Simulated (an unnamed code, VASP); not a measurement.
# Two plane-wave programs on Sb

```xyz
2
Lattice="2.1464 1.2392 3.6522 -2.1464 1.2392 3.6522 0.0000 -2.4784 3.6522" Properties=species:S:1:pos:R:3 pbc="T T T"
Sb    0.0000    0.0000    2.5875
Sb    0.0000    0.0000    8.3690
```

Alike in both runs: functional LDA; k mesh 16 × 16 × 16; occupations gaussian, width 0.1 eV; no spin polarisation.

The unnamed code relaxed the structure, and its values are those at the end. VASP's run is a single point on that final structure, the one shown.

```csv
,VASP,unnamed code
version,VASP 6.6.1,unnamed code
potentials or method,"VASP PAW LDA potentials, release 64 (Sb_d_GW)","scalar-relativistic, plane waves, PAW"
plane-wave cutoff (eV),500,420
valence electrons in the cell,30,30
```

The unnamed code gave:

| Property | Result |
| --- | --- |
| gap on the k mesh at the Fermi level (eV) | none |
| pressure (GPa) | 0.0 |
| rms of the force components (eV/Å) | 0.000 |

Task: Estimate VASP's values.

Result: gap on the k mesh at the Fermi level (eV): none; pressure (GPa): 0.0; rms of the force components (eV/Å): 0.008.

LDA's correlation is that of Perdew and Zunger in VASP and of Perdew and Wang (1992) in the unnamed code. A gap of «none» marks a metal or a gap that the smearing closes.

Spin-orbit coupling is off throughout.

Run times:

|  | unnamed code | VASP |
| --- | --- | --- |
| wall time | 18 s | not given |
| run on | 8 threads | 1 core |
| processor | Intel Xeon Platinum 8488C (Sapphire Rapids) | Intel Xeon 6975P-C (Granite Rapids) |
| launch command | `dft run input.yaml --threads 8 --pin off --max-ram 10240MiB --backend cpu --events-out ev --progress --plain --runs-dir out` | `mpirun -np 1 vasp_std > vasp.out` |

Each run was timed once on a shared host, so it is rough. The unnamed code's time covers its whole relaxation, of 7 steps. The unnamed code was a development build. These times show the scale of the cost.
